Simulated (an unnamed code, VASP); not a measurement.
# One calculation of Fe, two programs

```
Fe
1.0
     2.36784    0.00000    0.00000
     0.00000    2.36784    0.00000
     0.00000    0.00000    2.36784
Fe
1
Direct
  0.00000 0.00000 0.00000
```

Alike in both runs: task single point; functional PBE; k mesh 5 × 5 × 5; occupations fermi-dirac, width 0.03 eV; collinear spin.

|  | VASP | unnamed code |
| --- | --- | --- |
| version | VASP 6.6.1 | unnamed code |
| potentials or method | VASP PAW PBE potentials, release 64 (Fe), cutoff 520 eV | all-electron LAPW, scalar-relativistic |

```tsv
	VASP	unnamed code	unnamed code less VASP
pressure (GPa)	-9.7	-9.2	+0.46
net moment per atom (μB)	1.70	1.70	0.000
size of the moment on the site where the two differ most (μB)	1.72	1.76	+0.044
```

Site moments also hang on the region over which each program counts them. The unnamed code ran all-electron here, and VASP with PAW potentials.

The k mesh is coarse, so the values compare programs but aren't converged.
